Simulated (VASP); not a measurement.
## Bi: single point with PBE

Bi:

```
CELL_PARAMETERS angstrom
-3.64793 0.00000 3.64793
0.00000 3.64793 3.64793
-3.64793 3.64793 0.00000
ATOMIC_POSITIONS crystal
Bi 0.00000 0.00000 0.00000
Bi 0.25000 0.25000 0.25000
```

This isn't the form of Bi at room conditions, which is rhombohedral.

```
Program             : VASP 6.6.1
Task                : single point
Functional          : PBE
Potentials or basis : VASP PAW PBE potentials, release 64 (Bi_d)
Cutoff              : 500 eV
k mesh              : 6 × 6 × 6
Occupations         : fermi-dirac, width 0.1 eV
Spin                : no spin polarisation
```

```json
{
  "Pressure": "-0.1 GPa",
  "Band gap on the k mesh": "zero (bands 15 and 16 overlap by 0.67 eV)"
}
```

Levels at points of the mesh, in eV from the Fermi level:
```csv
k point,band 12,band 13,band 14,band 15,band 16,band 17,band 18,band 19
"(0.00, 0.00, 0.00)",-7.95,-1.35,-1.35,-1.35,0.81,0.81,0.81,3.25
"(0.50, 0.00, 0.00)",-9.57,-2.40,-2.11,-2.11,1.83,1.83,3.64,5.05
"(0.50, 0.50, 0.00)",-10.64,-2.92,-2.92,-0.45,-0.45,4.15,4.15,5.90
```

It took 31 s on 1 thread of Intel Xeon 8481C (shared host), peak memory 0.25 GiB.

Caveat: spin-orbit coupling is left out, which moves the levels of the heavy elements.
